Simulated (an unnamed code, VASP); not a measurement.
**Pt in VASP and in the unnamed code**

```xyz
2
Lattice="2.7083 0.0000 0.0000 -1.3542 2.3455 0.0000 0.0000 0.0000 4.6764" Properties=species:S:1:pos:R:3 pbc="T T T"
Pt    0.0000    1.5636    1.1691
Pt    1.3542    0.7818    3.5073
```

Alike in both runs: functional LDA; k mesh 18 × 18 × 10; occupations gaussian, width 0.1 eV; no spin polarisation.

The unnamed code relaxed the structure, and its values are those at the end. VASP's run is a single point on that final structure, the one shown.

|  | VASP | unnamed code |
| --- | --- | --- |
| version | VASP 6.6.1 | unnamed code |
| potentials or method | VASP PAW LDA potentials, release 64 (Pt) | scalar-relativistic, plane waves, PAW |
| plane-wave cutoff (eV) | 500 | 420 |
| valence electrons in the cell | 20 | 36 |

The unnamed code gave:

```
gap on the k mesh at the Fermi level (eV) : none
pressure (GPa)                            : 0.0
```

**Question.** Estimate VASP's values.

**Answer.** gap on the k mesh at the Fermi level (eV): none; pressure (GPa): 0.8.

The unnamed code warns that its potentials were made for another functional, while VASP's fit it. LDA's correlation is that of Perdew and Zunger in VASP and of Perdew and Wang (1992) in the unnamed code. A gap of «none» marks a metal or a gap that the smearing closes. VASP's potentials hold 20 valence electrons a cell and the unnamed code's 36, so a difference there can come from the potentials and not from the codes.

Neither program's run includes spin-orbit coupling.

Run times:

|  | VASP | unnamed code |
| --- | --- | --- |
| wall time | not given | 19 s |
| run on | 1 core | 2 threads |
| processor | Intel Xeon 8259CL | Intel Xeon Platinum 8488C (Sapphire Rapids) |
| launch command | `mpirun -np 1 vasp_std > vasp.out` | `dft run input.yaml --threads 2 --pin off --max-ram 5120MiB --backend cpu --events-out ev --progress --plain --runs-dir out` |

Each run was timed once on a host shared with other jobs, which can slow it. The unnamed code's time covers its whole relaxation, of 8 steps. The unnamed code was a development build.
